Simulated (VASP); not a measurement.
Set up this calculation in VASP 6.6.1, as the native input.

```
Task                   : single point
Functional             : PBE
Potentials or basis    : VASP PAW PBE potentials, release 64 (V_sv, F)
Cutoff                 : 520 eV
k mesh                 : 12 × 12 × 12
Occupations            : gaussian, width 0.1 eV
Spin                   : no spin polarisation
Dipole correction      : no
Further INCAR settings : ALGO = Fast; EDIFF = 1e-07; NBANDS = 31
```

The structure of V3F lies in POSCAR:

```
V3F
1.0
    3.7170812802      0.0000000000      0.0000000000
    0.0000000000      3.7170812802      0.0000000000
    0.0000000000      0.0000000000      3.7170812802
V F
3 1
Direct
    0.0000000000      0.5000000000      0.5000000000
    0.5000000000      0.0000000000      0.5000000000
    0.5000000000      0.5000000000      0.0000000000
    0.0000000000      0.0000000000      0.0000000000
```

These files were run (other wordings do the same):

INCAR

```
ALGO = Fast ; EDIFF = 1E-7
ENCUT = 520 ; GGA = PE
ISIF = 2 ; ISMEAR = 0
LASPH = T ; LCHARG = T
LELF = T ; LREAL = F
LVHAR = T ; LWAVE = F
NBANDS = 31 ; NELM = 80
PREC = Accurate ; SIGMA = 0.1
```

KPOINTS

```
k-points
0
Gamma
  12 12 12
```

Potentials or basis: VASP PAW PBE potentials, release 64 (V_sv, F).

Command:

```sh
$ cat potpaw_PBE.64/V_sv/POTCAR potpaw_PBE.64/F/POTCAR > POTCAR
$ mpirun -np 1 vasp_std > vasp.out
```

Results of the run:

```yaml
Pressure: 0.0 GPa
Band_gap_on_the_k_mesh: zero (bands 23 and 24 overlap by 0.22 eV)
```

Caveat: the run has no spin polarisation.

Wall time 3.6 min on 1 thread of Oxide Virtual Turin-like Processor (shared host), peak memory 0.19 GiB.
